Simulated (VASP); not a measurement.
A run of VASP 6.6.1 is set up as follows.

Contents of INCAR:

```
SYSTEM = MgSe
ALGO = Normal
EDIFF = 1E-6
ENCUT = 600
GGA = PS
GGA_COMPAT = .False.
ISIF = 2
ISMEAR = 0
LASPH = .True.
LCHARG = .False.
LREAL = .False.
LWAVE = .False.
NBANDS = 16
NELM = 120
PREC = Accurate
SIGMA = 0.1
```

KPOINTS

```
k-points
0
Gamma
  4 4 4
  0 0 0
```

File POSCAR:

```
MgSe
1.0
    4.1979969250      0.0000000000      0.0000000000
    0.0000000000      4.1979969250      0.0000000000
    0.0000000000      0.0000000000      5.9368641383
Mg Se
2 2
Direct
    0.0000000000      0.0000000000      0.0000000000
    0.5000000000      0.5000000000      0.5000000000
    0.0000000000      0.5000000000      0.2500000000
    0.5000000000      1.0000000000      0.7500000000
```

Potentials or basis: VASP PAW PBE potentials, release 64 (Mg, Se).

The run is started by

```console
$ cat potpaw_PBE.64/Mg/POTCAR potpaw_PBE.64/Se/POTCAR > POTCAR
$ mpirun -np 1 vasp_std > vasp.out
```

Problem. Predict the band gap on the k mesh.

Solution. 2.52 eV.

Problem. Predict the pressure.

Solution. 0.0 GPa.

Caveat: the PAW data sets were made with another functional, which shifts forces and pressure a little.

Timing: the PBEsol single point behind this (4 atoms in its input) took 36 s of wall time on one MPI rank of Intel Xeon 6975P-C. The host was shared with other jobs.
